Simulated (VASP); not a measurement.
# IrRu2 (P6_3/mmc) in VASP: single point with PBE

Aim: the single point of IrRu2 with PBE.

All numbers are computed with VASP 6.6.1; they aren't measurements. Logs are shortened: lines on timing, memory, paths and dates and some standing lists are left out, and cuts for length are marked.

### 1 The cell of the first run

It takes space group P6_3/mmc (No. 194, hexagonal). Conventional cell: a = 2.732 Å, b = 2.732 Å, c = 12.997 Å, α = 90.00°, β = 90.00°, γ = 120.00°. Within 3.5 Å of Ru (site symmetry 3m) lie 9 Ru at 2.63 to 2.73 Å and 3 Ir at 2.71 Å. Ir (site symmetry -6m2) has 6 Ru at 2.71 Å and 6 Ir at 2.73 Å within 3.6 Å.

### 2 Single point, PBE

INCAR

```
SYSTEM = IrRu2
PREC     = Accurate       ! precision mode
ENCUT    = 500            ! plane-wave cutoff, eV
EDIFF    = 1E-6           ! SCF threshold, eV
ISMEAR   = 0              ! smearing method
SIGMA    = 0.2            ! smearing width, eV
LREAL    = .FALSE.        ! projectors in reciprocal space
LASPH    = .TRUE.         ! aspherical terms in the spheres
NELM     = 300            ! most SCF steps
ALGO     = All            ! electronic algorithm
ISIF     = 2              ! what is computed and relaxed
LWAVE    = .FALSE.        ! write WAVECAR
LCHARG   = .FALSE.        ! write CHGCAR
GGA      = PE             ! functional
NBANDS   = 86             ! bands
GGA_COMPAT= .FALSE.      
ISEARCH  = 1            
KPAR     = 4
```

KPOINTS

```
Automatic mesh
0
G
  12 12 1
  0 0 0
```

POSCAR

```
IrRu2
1.0
    2.7324008616      0.0000000000      0.0000000000
   -1.3662004308      2.3663285595      0.0000000000
    0.0000000000      0.0000000000     25.9932519584
Ru Ir
8 4
Direct
    0.3333333333      0.6666666667      0.0404504161
    0.3333333333      0.6666666667      0.5404504161
    0.3333333333      0.6666666667      0.2095495839
    0.3333333333      0.6666666667      0.7095495839
    0.6666666667      0.3333333333      0.2904504161
    0.6666666667      0.3333333333      0.7904504161
    0.6666666667      0.3333333333      0.4595495839
    0.6666666667      0.3333333333      0.9595495839
    0.3333333333      0.6666666667      0.3750000000
    0.3333333333      0.6666666667      0.8750000000
    0.6666666667      0.3333333333      0.1250000000
    0.6666666667      0.3333333333      0.6250000000
```

Potentials or basis: VASP PAW PBE potentials, release 64 (Ru_pv, Ir).

Launch:

```console
cat potpaw_PBE.64/Ru_pv/POTCAR potpaw_PBE.64/Ir/POTCAR > POTCAR
mpirun -np 4 vasp_std > vasp.out
```

OUTCAR:

```text
SYSTEM = IrRu2
   PREC = Accurate
   ENCUT = 500
   EDIFF = 1E-6
   ISMEAR = 0
   LREAL = .FALSE.
   LASPH = .TRUE.
   NELM = 300
   ISIF = 2
   GGA = PE

 ion  position               nearest neighbor table
   1  0.333  0.667  0.040-   8 2.63   8 2.63   8 2.63  11 2.71  11 2.71  11 2.71
   2  0.333  0.667  0.540-   7 2.63   7 2.63   7 2.63  12 2.71  12 2.71  12 2.71
   3  0.333  0.667  0.210-   5 2.63   5 2.63   5 2.63  11 2.71  11 2.71  11 2.71
   4  0.333  0.667  0.710-   6 2.63   6 2.63   6 2.63  12 2.71  12 2.71  12 2.71
   5  0.667  0.333  0.290-   3 2.63   3 2.63   3 2.63   9 2.71   9 2.71   9 2.71
   6  0.667  0.333  0.790-   4 2.63   4 2.63   4 2.63  10 2.71  10 2.71  10 2.71
   7  0.667  0.333  0.460-   2 2.63   2 2.63   2 2.63   9 2.71   9 2.71   9 2.71
   8  0.667  0.333  0.960-   1 2.63   1 2.63   1 2.63  10 2.71  10 2.71  10 2.71
   9  0.333  0.667  0.375-   5 2.71   7 2.71   5 2.71   7 2.71   5 2.71   7 2.71
  10  0.333  0.667  0.875-   6 2.71   8 2.71   6 2.71   8 2.71   6 2.71   8 2.71
  11  0.667  0.333  0.125-   1 2.71   3 2.71   1 2.71   3 2.71   1 2.71   3 2.71
  12  0.667  0.333  0.625-   2 2.71   4 2.71   2 2.71   4 2.71   2 2.71   4 2.71

  LATTYP: Found a hexagonal cell.
 ALAT       =     2.7324008616
 C/A-ratio  =     9.5129716594

  Lattice vectors:

 A1 = (   2.7324008616,   0.0000000000,   0.0000000000)
 A2 = (  -1.3662004308,   2.3663285595,   0.0000000000)
 A3 = (   0.0000000000,   0.0000000000,  25.9932519584)

Analysis of symmetry for initial positions (statically):
=====================================================================
 Subroutine PRICEL returns following result:

  LATTYP: Found a hexagonal cell.
 ALAT       =     2.7324008616
 C/A-ratio  =     4.7564858297

  Lattice vectors:

 A1 = (   2.7324008616,   0.0000000000,   0.0000000000)
 A2 = (  -1.3662004308,   2.3663285595,   0.0000000000)
 A3 = (   0.0000000000,   0.0000000000,  12.9966259792)

   2 primitive cells build up your supercell.

 Routine SETGRP: Setting up the symmetry group for a
 hexagonal supercell.

 Subroutine GETGRP returns: Found 24 space group operations
 (whereof 12 operations were pure point group operations)
 out of a pool of 24 trial point group operations.

The static configuration has the point symmetry D_3d.
 The point group associated with its full space group is D_6h.

Analysis of symmetry for dynamics (positions and initial velocities):
=====================================================================
 Subroutine PRICEL returns following result:

  LATTYP: Found a hexagonal cell.
 ALAT       =     2.7324008616
 C/A-ratio  =     4.7564858297

  Lattice vectors:

 A1 = (   2.7324008616,   0.0000000000,   0.0000000000)
 A2 = (  -1.3662004308,   2.3663285595,   0.0000000000)
 A3 = (   0.0000000000,   0.0000000000,  12.9966259792)

   2 primitive cells build up your supercell.

 Routine SETGRP: Setting up the symmetry group for a
 hexagonal supercell.

 Subroutine GETGRP returns: Found 24 space group operations
 (whereof 12 operations were pure point group operations)
 out of a pool of 24 trial point group operations.

The dynamic configuration has the point symmetry D_3d.
 The point group associated with its full space group is D_6h.

 Subroutine INISYM returns: Found 24 space group operations
 (whereof 12 operations are pure point group operations),
 and found     2 'primitive' translations

----------------------------------------------------------------------------------------

                                     Primitive cell

  volume of cell :      84.0330

  direct lattice vectors                    reciprocal lattice vectors
     2.732400862  0.000000000  0.000000000     0.365978511  0.211297792  0.000000000
    -1.366200431  2.366328559  0.000000000     0.000000000  0.422595584  0.000000000
     0.000000000  0.000000000 12.996625979     0.000000000  0.000000000  0.076943047

  length of vectors
     2.732400862  2.732400862 12.996625979     0.422595584  0.422595584  0.076943047

  position of ions in fractional coordinates (direct lattice)
     0.333333333  0.666666667  0.080900832
     0.333333333  0.666666667  0.419099168
     0.666666667  0.333333333  0.580900832
     0.666666667  0.333333333  0.919099168
     0.333333333  0.666666667  0.750000000
     0.666666667  0.333333333  0.250000000

  ion indices of the primitive-cell ions
   primitive index   ion index
                 1           1
                 2           3
                 3           5
                 4           8
                 5          10
                 6          11

----------------------------------------------------------------------------------------

 KPOINTS: Automatic mesh

Automatic generation of k-mesh.
 Grid dimensions read from file:
 generate k-points for:   12   12    1

 Generating k-lattice:

  Cartesian coordinates                     Fractional coordinates (reciprocal lattice)
     0.030498209  0.017608149  0.000000000     0.083333333  0.000000000  0.000000000
     0.000000000  0.035216299  0.000000000     0.000000000  0.083333333  0.000000000
     0.000000000  0.000000000  0.038471523     0.000000000  0.000000000  1.000000000

  Length of vectors
     0.035216299  0.035216299  0.038471523

  Shift w.r.t. Gamma in fractional coordinates (k-lattice)
     0.000000000  0.000000000  0.000000000

 Subroutine IBZKPT returns following result:
 ===========================================

 Found     19 irreducible k-points:

 Following reciprocal coordinates:
            Coordinates               Weight
  0.000000  0.000000  0.000000      1.000000
  0.083333 -0.000000  0.000000      6.000000
  0.166667 -0.000000  0.000000      6.000000
  0.250000 -0.000000  0.000000      6.000000
  0.333333 -0.000000  0.000000      6.000000
  0.416667 -0.000000  0.000000      6.000000
[... 11 lines left out ...]
  0.333333  0.250000  0.000000     12.000000
  0.333333  0.333333  0.000000      2.000000
   k-points           NKPTS =     19   k-points in BZ     NKDIM =     19   number of bands    NBANDS=     86
   number of dos      NEDOS =    301   number of ions     NIONS =     12
   total plane-waves  NPLWV =  76800
   dimension x,y,z NGX =    20 NGY =   20 NGZ =  192
   dimension x,y,z NGXF=    40 NGYF=   40 NGZF=  384
   ions per type =               8   4
   NGX,Y,Z   is equivalent  to a cutoff of  12.17, 12.17, 12.28 a.u.
   NGXF,Y,Z  is equivalent  to a cutoff of  24.34, 24.34, 24.56 a.u.
 SYSTEM =  IrRu2
   PREC   = accura    normal or accurate (medium, high low for compatibility)
   ISTART =      0    job   : 0-new  1-cont  2-samecut
   ICHARG =      2    charge: 1-file 2-atom 10-const
   ISPIN  =      1    spin polarized calculation?
   LNONCOLLINEAR =      F non collinear calculations
   LSORBIT =      F    spin-orbit coupling
   LASPH  =      T    aspherical Exc in radial PAW
   ENCUT  =  500.0 eV  36.75 Ry    6.06 a.u.   4.98  4.98 47.39*2*pi/ulx,y,z
   NELM   =    300;   NELMIN=  2; NELMDL= -5     # of ELM steps
   EDIFF  = 0.1E-05   stopping-criterion for ELM
   LREAL  =      F    real-space projection
   EDIFFG = 0.1E-04   stopping-criterion for IOM
   NSW    =      0    number of steps for IOM
   IBRION =     -1    ionic relax: 0-MD 1-quasi-New 2-CG
   NFREE  =      0    steps in history (QN), initial steepest desc. (CG)
   ISIF   =      2    stress and relaxation
   ISYM   =      2    0-nonsym 1-usesym 2-fastsym
   POTIM  = 0.5000    time-step for ionic-motion
   TEBEG  =    0.0;   TEEND  =   0.0 temperature during run
   PSTRESS=    0.0 pullay stress
   NELECT =     148.0000    total number of electrons
   NUPDOWN=      -1.0000    fix difference up-down
   EMIN   =  10.00;   EMAX   =-10.00  energy-range for DOS
   EFERMI =   0.00;   METHOD = LEGACY
   ISMEAR =     0;   SIGMA  =   0.20  broadening in eV -4-tet -1-fermi 0-gaus
   EFERMI_NEDOS =   21; number of points for ismear=-14 and -15
   IALGO  =     58    algorithm
   IMIX   =      4    mixing-type and parameters
     AMIX     =   0.40;   BMIX     =  1.00
     AMIX_MAG =   1.60;   BMIX_MAG =  1.00
  volume/ion in A,a.u.               =      14.01        94.51
  Fermi-wavevector in a.u.,A,eV,Ry     =   1.569165  2.965293 33.501352  2.462280
  Thomas-Fermi vector in A             =   2.671088
   LORBIT       =      0    0 simple, 1 ext, 2 COOP (PROOUT), +10 PAW based schemes
   GGA     = PE    functional components
   LHFCALC =     F    Hartree Fock is set to
   AEXX    =    0.0000 exact exchange contribution
   IVDW    =     0    specifies the selected vdW correction
   LEPSILON=     F    determine dielectric tensor
   LRPA    =     F    only Hartree local field effects (RPA)
 non-spin polarized calculation
 Gauss-broadening in eV      SIGMA  =   0.20
  energy-cutoff  :      500.00
  volume of cell :      168.07
 maximum number of plane-waves:      4329
 NGX is ok and might be reduce to    20

 number of electron     147.9999977 magnetization

 Free energy of the ion-electron system (eV)
  ---------------------------------------------------
  ext. energy  EPLUGINS =         0.00000000
  ---------------------------------------------------
  free energy    TOTEN  =      -109.83886242 eV

  energy without entropy =     -109.61237999  energy(sigma->0) =     -109.72562120

 E-fermi :  11.8032     XC(G=0): -13.9703

 val. band max:       11.7559595485   @ k =   0.4167  -0.0000   0.0000
 cond. band min:      11.8120372876   @ k =   0.5000  -0.0000   0.0000
 fundamental gap:      0.0560777390
 Fermi energy:        11.8031878140

 k-point     1 :       0.0000    0.0000    0.0000
  band No.  band energies     occupation
      1     -31.7601      2.00000
      2     -31.7562      2.00000
      3     -31.7562      2.00000
      4     -31.7521      2.00000
      5     -31.1617      2.00000
      6     -31.1574      2.00000
[... 1680 lines left out ...]
     85      17.3217      0.00000
     86      17.3282      0.00000

------------------------ aborting loop because EDIFF is reached ----------------------------------------

  FORCE on cell =-STRESS in cart. coord.  units (eV):
  Direction    XX          YY          ZZ          XY          YZ          ZX
  --------------------------------------------------------------------------------------
  -------------------------------------------------------------------------------------
  Total        0.8980249      0.8980249     -1.0256465     -0.0000000      0.0000000      0.0000000
  in kB        8.5608890      8.5608890     -9.7775082     -0.0000000      0.0000000      0.0000000
  external PRESSURE =       2.4480899 kB  Pullay stress =       0.0000000 kB

 VOLUME and BASIS-vectors are now :
 -----------------------------------------------------------------------------
  energy-cutoff  :      500.00
  volume of cell :      168.07
      direct lattice vectors                 reciprocal lattice vectors
     2.732400862  0.000000000  0.000000000     0.365978511  0.211297792  0.000000000
    -1.366200431  2.366328559  0.000000000     0.000000000  0.422595584  0.000000000
     0.000000000  0.000000000 25.993251958     0.000000000  0.000000000  0.038471523

 POSITION                                       TOTAL-FORCE (eV/Angst)
 -----------------------------------------------------------------------------------
     -0.00000      1.57755      1.05144        -0.000000      0.000000      0.010638
     -0.00000      1.57755     14.04806        -0.000000     -0.000000      0.010638
     -0.00000      1.57755      5.44688         0.000000     -0.000000     -0.010638
     -0.00000      1.57755     18.44350         0.000000     -0.000000     -0.010638
      1.36620      0.78878      7.54975        -0.000000      0.000000      0.010638
      1.36620      0.78878     20.54638        -0.000000     -0.000000      0.010638
      1.36620      0.78878     11.94519         0.000000      0.000000     -0.010638
      1.36620      0.78878     24.94181         0.000000     -0.000000     -0.010638
     -0.00000      1.57755      9.74747        -0.000000      0.000000     -0.000000
     -0.00000      1.57755     22.74410        -0.000000      0.000000     -0.000000
      1.36620      0.78878      3.24916        -0.000000      0.000000     -0.000000
      1.36620      0.78878     16.24578        -0.000000      0.000000     -0.000000
 -----------------------------------------------------------------------------------
    total drift:                               -0.000000      0.000000     -0.000000

  FREE ENERGIE OF THE ION-ELECTRON SYSTEM (eV)
  ---------------------------------------------------
  free  energy   TOTEN  =      -109.8388624167 eV

  energy  without entropy=     -109.6123651249  energy(sigma->0) =     -109.72561377
```

It took 6.5 min on 4 MPI ranks of Intel Xeon Platinum 8259CL at 2.50GHz (Skylake/Cascade Lake), shared host; peak memory 0.59 GiB.

What came out:

```yaml
Free_energy: -109.8389 eV
Pressure: 0.2 GPa
Largest_force: 0.011 eV/Å
Band_gap_on_the_k_mesh: zero (bands 74 and 75 overlap by 2.67 eV)
```

Forces in eV/Å, atoms in the order of the input:
```
Ru   0.000  0.000  0.011
Ru   0.000  0.000  0.011
Ru   0.000  0.000 -0.011
Ru   0.000  0.000 -0.011
Ru   0.000  0.000  0.011
Ru   0.000  0.000  0.011
Ru   0.000  0.000 -0.011
Ru   0.000  0.000 -0.011
Ir   0.000  0.000  0.000
Ir   0.000  0.000  0.000
Ir   0.000  0.000  0.000
Ir   0.000  0.000  0.000
```

Caveat: spin-orbit coupling is left out, which moves the levels of the heavy elements.

The gap in the log of VASP goes by the Fermi energy; the results here count the filled bands.